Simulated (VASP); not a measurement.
# SnSe2 (P-3m1) in VASP: further runs

SnSe2 is run at these levels: PBEsol; tasks: single point, relaxation of cell and atoms.

Everything below comes from runs of VASP 6.6.1. Logs are shortened: lines on timing, memory, paths and dates and some standing lists are left out, and cuts for length are marked.

### Step 1. The cell of the first run

It takes space group P-3m1 (No. 164, trigonal). The conventional cell has a = 3.823 Å, b = 3.823 Å, c = 6.142 Å, α = 90.00°, β = 90.00°, γ = 120.00°. Within 3.6 Å of Sn (site symmetry -3m) lie 6 Se at 2.72 Å. Se (site symmetry 3m) has 3 Sn at 2.72 Å and 12 Se at 3.70 to 3.86 Å within 3.9 Å.

### Step 2. Single point, PBEsol

INCAR reads:

```
SYSTEM = SnSe2
ALGO = Normal
EDIFF = 1E-6
ENCUT = 500
GGA = PS
GGA_COMPAT = .FALSE.
ISIF = 2
ISMEAR = 0
LASPH = .TRUE.
LCHARG = .FALSE.
LREAL = .FALSE.
LWAVE = .FALSE.
NBANDS = 20
NELM = 120
PREC = Accurate
SIGMA = 0.01
```

KPOINTS reads:

```
k-points
0
G
  6 6 4
  0 0 0
```

POSCAR reads:

```
SnSe2
1.0
    3.8229287967      0.0000000000      0.0000000000
   -1.9114643984      3.3107534548      0.0000000000
    0.0000000000      0.0000000000      6.1418722591
Sn Se
1 2
Direct
    0.0000000000      0.0000000000      0.0000000000
    0.3333333333      0.6666666667      0.2578336198
    0.6666666667      0.3333333333      0.7421663802
```

Potentials or basis: VASP PAW PBE potentials, release 64 (Sn_d, Se).

Run with:

```
$ cat potpaw_PBE.64/Sn_d/POTCAR potpaw_PBE.64/Se/POTCAR > POTCAR
$ mpirun -np 1 vasp_std > vasp.out
```

OUTCAR:

```text
SYSTEM = SnSe2
   EDIFF = 1E-6
   ENCUT = 500
   GGA = PS
   ISIF = 2
   ISMEAR = 0
   LASPH = .TRUE.
   LREAL = .FALSE.
   NELM = 120
   PREC = Accurate

 ion  position               nearest neighbor table
   1  0.000  0.000  0.000-   2 2.72   3 2.72   3 2.72   2 2.72   3 2.72   2 2.72
   2  0.333  0.667  0.258-   1 2.72   1 2.72   1 2.72
   3  0.667  0.333  0.742-   1 2.72   1 2.72   1 2.72

  LATTYP: Found a hexagonal cell.
 ALAT       =     3.8229287967
 C/A-ratio  =     1.6065881908

  Lattice vectors:

 A1 = (   3.8229287967,   0.0000000000,   0.0000000000)
 A2 = (  -1.9114643984,   3.3107534548,   0.0000000000)
 A3 = (   0.0000000000,   0.0000000000,   6.1418722591)

Analysis of symmetry for initial positions (statically):
=====================================================================
 Subroutine PRICEL returns:
 Original cell was already a primitive cell.

 Routine SETGRP: Setting up the symmetry group for a
 hexagonal supercell.

 Subroutine GETGRP returns: Found 12 space group operations
 (whereof 12 operations were pure point group operations)
 out of a pool of 24 trial point group operations.

The static configuration has the point symmetry D_3d.

Analysis of symmetry for dynamics (positions and initial velocities):
=====================================================================
 Subroutine PRICEL returns:
 Original cell was already a primitive cell.

 Routine SETGRP: Setting up the symmetry group for a
 hexagonal supercell.

 Subroutine GETGRP returns: Found 12 space group operations
 (whereof 12 operations were pure point group operations)
 out of a pool of 24 trial point group operations.

The dynamic configuration has the point symmetry D_3d.

 Subroutine INISYM returns: Found 12 space group operations
 (whereof 12 operations are pure point group operations),
 and found     1 'primitive' translations

----------------------------------------------------------------------------------------

                                     Primitive cell

[... 80 lines left out ...]
   NGXF,Y,Z  is equivalent  to a cutoff of  24.35, 24.35, 25.98 a.u.
 SYSTEM =  SnSe2
   PREC   = accura    normal or accurate (medium, high low for compatibility)
   ISTART =      0    job   : 0-new  1-cont  2-samecut
   ICHARG =      2    charge: 1-file 2-atom 10-const
   ISPIN  =      1    spin polarized calculation?
   LNONCOLLINEAR =      F non collinear calculations
   LSORBIT =      F    spin-orbit coupling
   LASPH  =      T    aspherical Exc in radial PAW
   ENCUT  =  500.0 eV  36.75 Ry    6.06 a.u.   6.97  6.97 11.20*2*pi/ulx,y,z
   NELM   =    120;   NELMIN=  2; NELMDL= -5     # of ELM steps
   EDIFF  = 0.1E-05   stopping-criterion for ELM
   LREAL  =      F    real-space projection
   EDIFFG = 0.1E-04   stopping-criterion for IOM
   NSW    =      0    number of steps for IOM
   IBRION =     -1    ionic relax: 0-MD 1-quasi-New 2-CG
   NFREE  =      0    steps in history (QN), initial steepest desc. (CG)
   ISIF   =      2    stress and relaxation
   ISYM   =      2    0-nonsym 1-usesym 2-fastsym
   POTIM  = 0.5000    time-step for ionic-motion
   TEBEG  =    0.0;   TEEND  =   0.0 temperature during run
   PSTRESS=    0.0 pullay stress
   NELECT =      26.0000    total number of electrons
   NUPDOWN=      -1.0000    fix difference up-down
   EMIN   =  10.00;   EMAX   =-10.00  energy-range for DOS
   EFERMI =   0.00;   METHOD = LEGACY
   ISMEAR =     0;   SIGMA  =   0.01  broadening in eV -4-tet -1-fermi 0-gaus
   EFERMI_NEDOS =   21; number of points for ismear=-14 and -15
   IALGO  =     38    algorithm
   IMIX   =      4    mixing-type and parameters
     AMIX     =   0.40;   BMIX     =  1.00
     AMIX_MAG =   1.60;   BMIX_MAG =  1.00
  volume/ion in A,a.u.               =      25.91       174.86
  Fermi-wavevector in a.u.,A,eV,Ry     =   1.136383  2.147452 17.570101  1.291366
  Thomas-Fermi vector in A             =   2.273088
   LORBIT       =      0    0 simple, 1 ext, 2 COOP (PROOUT), +10 PAW based schemes
   GGA     = PS    functional components
   LHFCALC =     F    Hartree Fock is set to
   AEXX    =    0.0000 exact exchange contribution
   IVDW    =     0    specifies the selected vdW correction
   LEPSILON=     F    determine dielectric tensor
   LRPA    =     F    only Hartree local field effects (RPA)
 non-spin polarized calculation
 Gauss-broadening in eV      SIGMA  =   0.01
  energy-cutoff  :      500.00
  volume of cell :       77.74
 maximum number of plane-waves:      1984
   NGX = 13   NGY = 13   NGZ = 23

 number of electron      26.0000007 magnetization

 Free energy of the ion-electron system (eV)
  ---------------------------------------------------
  ext. energy  EPLUGINS =         0.00000000
  ---------------------------------------------------
  free energy    TOTEN  =       -12.97091126 eV

  energy without entropy =      -12.97091126  energy(sigma->0) =      -12.97091126

 E-fermi :   4.0376     XC(G=0):  -9.6497

 val. band max:        3.9582811674   @ k =   0.1667   0.0000   0.0000
 cond. band min:       4.6661242507   @ k =   0.5000   0.0000   0.2500
 fundamental gap:      0.7078430832
 Fermi energy:         4.0375800109

 k-point     1 :       0.0000    0.0000    0.0000
  band No.  band energies     occupation
      1     -17.1412      2.00000
      2     -17.1412      2.00000
      3     -17.1055      2.00000
      4     -17.0925      2.00000
      5     -17.0925      2.00000
      6      -9.8319      2.00000
[... 541 lines left out ...]
     19      13.0715      0.00000
     20      13.1213      0.00000

------------------------ aborting loop because EDIFF is reached ----------------------------------------

  FORCE on cell =-STRESS in cart. coord.  units (eV):
  Direction    XX          YY          ZZ          XY          YZ          ZX
  --------------------------------------------------------------------------------------
  -------------------------------------------------------------------------------------
  Total        0.0441544      0.0441544      0.0583845     -0.0000000      0.0000000      0.0000000
  in kB        0.9100405      0.9100405      1.2033290     -0.0000000      0.0000000      0.0000000
  external PRESSURE =       1.0078033 kB  Pullay stress =       0.0000000 kB

 VOLUME and BASIS-vectors are now :
 -----------------------------------------------------------------------------
  energy-cutoff  :      500.00
  volume of cell :       77.74
      direct lattice vectors                 reciprocal lattice vectors
     3.822928797  0.000000000  0.000000000     0.261579551  0.151023024  0.000000000
    -1.911464398  3.310753455  0.000000000     0.000000000  0.302046049  0.000000000
     0.000000000  0.000000000  6.141872259     0.000000000  0.000000000  0.162816802

 POSITION                                       TOTAL-FORCE (eV/Angst)
 -----------------------------------------------------------------------------------
      0.00000      0.00000      0.00000         0.000000      0.000000      0.000000
     -0.00000      2.20717      1.58358        -0.000000      0.000000      0.018957
      1.91146      1.10358      4.55829        -0.000000      0.000000     -0.018957
 -----------------------------------------------------------------------------------
    total drift:                                0.000000      0.000000      0.000000

  FREE ENERGIE OF THE ION-ELECTRON SYSTEM (eV)
  ---------------------------------------------------
  free  energy   TOTEN  =       -12.9709112568 eV

  energy  without entropy=      -12.9709112568  energy(sigma->0) =      -12.97091126
```

Run time: 54 s. Hardware: 1 thread of Intel Xeon 8259CL, shared host; peak memory 0.17 GiB.

What came out:

```yaml
Free_energy: -12.9709 eV
Pressure: 0.1 GPa
Largest_force: 0.019 eV/Å
Band_gap_on_the_k_mesh: 0.71 eV (least direct gap 0.95 eV)
```

Forces on the atoms (eV/Å):
```
Sn   0.000  0.000  0.000
Se   0.000  0.000  0.019
Se   0.000  0.000 -0.019
```

Levels at points of the mesh, in eV from the valence-band top:
```
           k point  band 11  band 12  band 13  band 14  band 15  band 16
(0.00, 0.00, 0.00)    -0.28    -0.28    -0.03     0.92     3.01     4.64
(0.50, 0.00, 0.00)    -2.47    -1.36    -0.21     1.19     3.65     5.21
(0.00, 0.00, 0.50)    -0.64    -0.09    -0.09     2.50     2.90     4.33
(0.50, 0.00, 0.50)    -1.96    -0.86    -0.69     0.72     4.05     4.65
```

Caveat: semilocal functionals underestimate gaps, and a narrow one can read as zero; the PAW data sets were made with another functional, which shifts forces and pressure a little; spin-orbit coupling is left out, which moves the levels of the heavy elements; this functional lacks dispersion, which binds layers or chains, so the pressure and a relaxed spacing across them are unreliable.

### Step 3. Relaxation of cell and atoms, PBEsol

This run uses another cell than the first one, of 25.73 Å³/atom.

INCAR reads:

```
SYSTEM = SnSe2
PREC = Accurate ; ENCUT = 500
EDIFF = 1E-7 ; ISMEAR = 0
SIGMA = 0.01 ; LREAL = .False.
LASPH = .True. ; NELM = 120
ALGO = Normal ; ISIF = 3
LWAVE = .False. ; LCHARG = .False.
GGA = PS ; IBRION = 2
NSW = 80 ; EDIFFG = -0.02
GGA_COMPAT = .False. ; NELMIN = 4
```

KPOINTS reads:

```
regular mesh
0
Gamma
  6 6 4
  0 0 0
```

POSCAR reads:

```
SnSe2
1.0
    3.8110000000      0.0000000000      0.0000000000
   -1.9055000000      3.3004228100      0.0000000000
    0.0000000000      0.0000000000      6.1360000000
Sn Se
1 2
Direct
    0.0000000000      0.0000000000      0.0000000000
    0.3333333333      0.6666666667      0.2490000000
    0.6666666667      0.3333333333      0.7510000000
```

Potentials or basis: VASP PAW PBE potentials, release 64 (Sn_d, Se).

Run with:

```
$ cat potpaw_PBE.64/Sn_d/POTCAR potpaw_PBE.64/Se/POTCAR > POTCAR
$ mpirun -np 1 vasp_std > vasp.out
```

OUTCAR:

```text
SYSTEM = SnSe2
   PREC = Accurate
   ENCUT = 500
   EDIFF = 1E-7
   ISMEAR = 0
   LREAL = .False.
   LASPH = .True.
   NELM = 120
   ISIF = 3
   GGA = PS
   IBRION = 2
   NSW = 80
   EDIFFG = -0.02
   NELMIN = 4

 ion  position               nearest neighbor table
   1  0.000  0.000  0.000-   2 2.68   3 2.68   3 2.68   2 2.68   3 2.68   2 2.68
   2  0.333  0.667  0.249-   1 2.68   1 2.68   1 2.68
   3  0.667  0.333  0.751-   1 2.68   1 2.68   1 2.68

  LATTYP: Found a hexagonal cell.
 ALAT       =     3.8110000000
 C/A-ratio  =     1.6100760955

  Lattice vectors:

 A1 = (   3.8110000000,   0.0000000000,   0.0000000000)
 A2 = (  -1.9055000000,   3.3004228100,   0.0000000000)
 A3 = (   0.0000000000,   0.0000000000,   6.1360000000)

Analysis of symmetry for initial positions (statically):
=====================================================================
 Subroutine PRICEL returns:
[... 769 lines left out ...]
[... ionic steps 4 to 11 ...]

--------------------------------------- Ionic step       12  -------------------------------------------

 number of electron      26.0000000 magnetization

------------------------ aborting loop because EDIFF is reached ----------------------------------------
[... 69 lines left out ...]
--------------------------------------- Ionic step       14  -------------------------------------------

 number of electron      26.0000005 magnetization

 Free energy of the ion-electron system (eV)
  ---------------------------------------------------
  ext. energy  EPLUGINS =         0.00000000
  ---------------------------------------------------
  free energy    TOTEN  =       -12.97078064 eV

  energy without entropy =      -12.97078064  energy(sigma->0) =      -12.97078064

 E-fermi :   4.0321     XC(G=0):  -9.6322

 val. band max:        3.9247410050   @ k =   0.1667  -0.0000   0.0000
 cond. band min:       4.6295058354   @ k =   0.5000  -0.0000   0.2500
 fundamental gap:      0.7047648303
 Fermi energy:         4.0321329958

 k-point     1 :       0.0000    0.0000    0.0000
  band No.  band energies     occupation
      1     -17.1724      2.00000
      2     -17.1724      2.00000
      3     -17.1366      2.00000
      4     -17.1238      2.00000
      5     -17.1238      2.00000
      6      -9.8521      2.00000
[... 499 lines left out ...]
  FREE ENERGIE OF THE ION-ELECTRON SYSTEM (eV)
  ---------------------------------------------------
  free  energy   TOTEN  =       -12.9707806432 eV

  energy  without entropy=      -12.9707806432  energy(sigma->0) =      -12.97078064

 reached required accuracy - stopping structural energy minimisation
```

CONTCAR:

```text
SnSe2
   1.00000000000000
     3.8226040291013650    0.0000000000000001    0.0000000000000001
    -1.9113020145506825    3.3104721939548876    0.0000000000000001
     0.0000000000000001    0.0000000000000004    6.1625554720464306
  Sn              Se
     1     2
Direct
     0.0000000000000000    0.0000000000000000    0.0000000000000000
     0.3333333332999970    0.6666666667000030    0.2573745315244333
     0.6666666667000030    0.3333333332999970    0.7426254684755668

  0.00000000E+00  0.00000000E+00  0.00000000E+00
  0.00000000E+00  0.00000000E+00  0.00000000E+00
  0.00000000E+00  0.00000000E+00  0.00000000E+00
```

It took 7 min on 1 thread of Intel Xeon 8259CL, shared host; peak memory 0.18 GiB.

What came out:

| Quantity | Value |
| --- | --- |
| Free energy | -12.9708 eV |
| Relaxed volume | 25.99 Å³/atom |
| Relaxed cell | a = 3.823 Å, b = 3.823 Å, c = 6.163 Å, α = 90.00°, β = 90.00°, γ = 120.00° |
| Space group after relaxing (to 0.1 Å) | P-3m1 (No. 164) |
| Energy gained by relaxing | 12.6 meV/atom |
| Ionic steps | 14 |
| Pressure after relaxing | 0.0 GPa |
| Band gap on the k mesh | 0.70 eV (least direct gap 0.97 eV) |

Stress tensor (GPa, compression positive):
```
 0.00  0.00  0.00
 0.00  0.00  0.00
 0.00  0.00 -0.08
```

Step by step:
```csv
step,energy change (eV),largest force (eV/Å),pressure (GPa),volume (Å³)
1,0.0000,0.6139,2.66,77.18
2,-0.0123,0.2795,-2.36,82.05
3,-0.0331,0.0940,-0.33,79.83
4,-0.0331,0.1036,-0.27,79.78
5,-0.0357,0.0610,-0.14,79.39
6,-0.0362,0.0253,-0.01,79.07
7,-0.0362,0.0281,-0.01,79.09
8,-0.0364,0.0220,-0.04,79.06
9,-0.0367,0.0040,-0.12,78.94
10,-0.0370,0.0312,-0.29,78.71
11,-0.0371,0.0300,-0.27,78.68
12,-0.0372,0.0259,-0.24,78.58
13,-0.0375,0.0176,-0.17,78.38
14,-0.0377,0.0012,-0.02,77.98
```

Final structure:
```cif
data_structure
_symmetry_space_group_name_H-M 'P 1'
_symmetry_Int_Tables_number 1
_cell_length_a 3.8226
_cell_length_b 3.8226
_cell_length_c 6.1626
_cell_angle_alpha 90.000
_cell_angle_beta 90.000
_cell_angle_gamma 120.000
_cell_volume 77.98
loop_
_atom_site_label
_atom_site_type_symbol
_atom_site_fract_x
_atom_site_fract_y
_atom_site_fract_z
_atom_site_occupancy
Sn1 Sn 0.00000 0.00000 0.00000 1
Se1 Se 0.33333 0.66667 0.25737 1
Se2 Se 0.66667 0.33333 0.74263 1
```

Caveat: semilocal functionals underestimate gaps, and a narrow one can read as zero; the PAW data sets were made with another functional, which shifts forces and pressure a little; spin-orbit coupling is left out, which moves the levels of the heavy elements; this functional lacks dispersion, which binds layers or chains, so the pressure and a relaxed spacing across them are unreliable. Zero-point motion and thermal expansion aren't in these numbers.
